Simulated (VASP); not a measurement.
Here is a VASP 6.6.1 calculation.

File POSCAR:

```
SnSO
1.0
    3.4272658752      0.0000000000      0.0000000000
   -1.7136329376      2.9680993135      0.0000000000
    0.0000000000      0.0000000000     29.1107887816
Sn O S
1 1 1
Direct
    0.0000000000      0.0000000000      0.3160354285
    0.3333333333      0.6666666667      0.3476726641
    0.6666666667      0.3333333333      0.2637830929
```

Contents of INCAR.step1:

```
SYSTEM = SnSO
ALGO = Normal
DIPOL = 0.5 0.5 0.309
EDIFF = 1E-4
ENCUT = 520
GGA = PE
IDIPOL = 3
ISMEAR = 0
LASPH = .TRUE.
LCHARG = .FALSE.
LDIPOL = .TRUE.
LREAL = .FALSE.
LWAVE = .TRUE.
NBANDS = 20
NELM = 100
PREC = Accurate
SIGMA = 0.01
```

File INCAR.step2:

```
SYSTEM = SnSO
ALGO = Normal
DIPOL = 0.5 0.5 0.309
EDIFF = 1E-6
ENCUT = 520
IDIPOL = 3
ISIF = 2
ISMEAR = 0
ISTART = 1
LASPH = .TRUE.
LCHARG = .FALSE.
LDIPOL = .TRUE.
LMIXTAU = .TRUE.
LREAL = .FALSE.
LWAVE = .FALSE.
METAGGA = R2SCAN
NBANDS = 20
NELM = 100
PREC = Accurate
SIGMA = 0.01
```

File KPOINTS:

```
k-points
0
G
  6 6 1
  0 0 0
```

Potentials or basis: VASP PAW PBE potentials, release 64 (Sn_d, O, S).

Command:

```bash
$ cat potpaw_PBE.64/Sn_d/POTCAR potpaw_PBE.64/O/POTCAR potpaw_PBE.64/S/POTCAR > POTCAR
$ cp INCAR.step1 INCAR
$ mpirun -np 1 vasp_std > vasp.out
$ cp INCAR.step2 INCAR
$ mpirun -np 1 vasp_std > vasp.out
```

Question: Predict the largest force.

Answer: 0.100 eV/Å.

Question: Predict the band gap on the k mesh.

Answer: 1.24 eV, direct.

Forces in eV/Å, atoms in the order of the input:
```
Sn   0.000  0.000 -0.100
O    0.000  0.000  0.081
S    0.000  0.000  0.018
```

Caveat: the PAW data sets were made with another functional, which shifts forces and pressure a little; spin-orbit coupling is left out, which moves the levels of the heavy elements.

Timing: a run of the r2SCAN single point behind this (3 atoms in its input) took 5.1 min of wall time on one MPI rank of Intel Xeon Platinum 8375C (Ice Lake). The host was shared, so the time is rough.
